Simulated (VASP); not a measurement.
Wanted: the native input for a VASP 6.6.1 run.

| Item | Value |
| --- | --- |
| Task | single point |
| Functional | PBE |
| Potentials or basis | VASP PAW PBE potentials, release 64 (As) |
| Cutoff | 520 eV |
| k mesh | 12 × 12 × 10 |
| Occupations | gaussian, width 0.1 eV |
| Spin | no spin polarisation |
| Dipole correction | no |
| Further INCAR settings | ALGO = Fast; EDIFF = 1e-06; NBANDS = 18 |

The structure of As lies in POSCAR:

```
As
1.0
    1.8492719473     -5.7253207303      0.0000000000
    1.8492719473      5.7253207303      0.0000000000
    0.0000000000      0.0000000000      4.6934508392
As
4
Direct
    0.1055025517      0.8944974483      0.9305055292
    0.6055025517      0.3944974483      0.5694944708
    0.8944974483      0.1055025517      0.0694944708
    0.3944974483      0.6055025517      0.4305055292
```

These files were run (other wordings do the same):

INCAR

```
PREC = Accurate ; ENCUT = 520
EDIFF = 1E-6 ; ISMEAR = 0
SIGMA = 0.1 ; LREAL = F
LASPH = T ; NELM = 60
ALGO = Fast ; ISIF = 2
LWAVE = F ; LCHARG = T
GGA = PE ; LELF = T
LVHAR = T ; NBANDS = 18
```

KPOINTS

```
regular mesh
0
Gamma
  12 12 10
```

Potentials or basis: VASP PAW PBE potentials, release 64 (As).

Run with:

```sh
$ cat potpaw_PBE.64/As/POTCAR > POTCAR
$ mpirun -np 1 vasp_std > vasp.out
```

It gave:

| Quantity | Value |
| --- | --- |
| Pressure | 0.3 GPa |
| Largest force | 0.054 eV/Å |

Wall time 17 min on 1 thread of Oxide Virtual Turin-like Processor, on a shared host, peak memory 0.49 GiB.
